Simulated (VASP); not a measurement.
Input of a VASP 6.6.1 run:

INCAR

```
SYSTEM = Mo4HS8
  ALGO = Normal
  DIPOL = 0.5 0.5 0.500
  EDIFF = 1E-6
  ENCUT = 520
  GGA = PE
  IDIPOL = 3
  ISIF = 2
  ISMEAR = 0
  ISPIN = 2
  IVDW = 12
  KPAR = 4
  LASPH = .True.
  LCHARG = .False.
  LDIPOL = .True.
  LMAXMIX = 4
  LORBIT = 11
  LREAL = .False.
  LWAVE = .False.
  MAGMOM = 0 0 0 0 0 0 0 0 0 0 0 0 1
  NBANDS = 68
  NELM = 150
  PREC = Accurate
  SIGMA = 0.05
```

KPOINTS

```
k-points
0
Gamma
  6 6 1
  0 0 0
```

Contents of POSCAR:

```
Mo4HS8
1.0
    6.3091220096     -0.0000000057      0.0000000000
   -3.1545609999      5.4638599388      0.0000000000
    0.0000000000      0.0000000000     23.4354671976
S Mo H
8 4 1
Direct
    0.3339186304      0.1660813696      0.4276812989
    0.3339186304      0.6678372608      0.4276812989
    0.8321627392      0.1660813696      0.4276812989
    0.8333333333      0.6666666667      0.4234804461
    0.3408973924      0.1591026076      0.5606635223
    0.3408973924      0.6817947847      0.5606635223
    0.8182052153      0.1591026076      0.5606635223
    0.8333333333      0.6666666667      0.5635532488
    0.1666666667      0.3333333333      0.4946271713
    0.1521212967      0.8260606484      0.4937540960
    0.6739393516      0.3478787033      0.4937540960
    0.6739393516      0.8260606484      0.4937540960
    0.1666666667      0.3333333333      0.5685288719
```

Potentials or basis: VASP PAW PBE potentials, release 64 (S, Mo_sv, H).

Run with:

```sh
$ cat potpaw_PBE.64/S/POTCAR potpaw_PBE.64/Mo_sv/POTCAR potpaw_PBE.64/H/POTCAR > POTCAR
$ mpirun -np 4 vasp_std > vasp.out
```

(1) Estimate the largest force.

(2) What does it give for the dispersion energy per atom?

## Answers

(1) 0.042 eV/Å.

(2) -0.303 eV.

Cost: the PBE+D3(BJ) single point behind this (13 atoms in its input) took 19 min (wall time) on 4 MPI ranks of Intel Xeon Platinum 8375C (Ice Lake). The host was shared with other jobs.
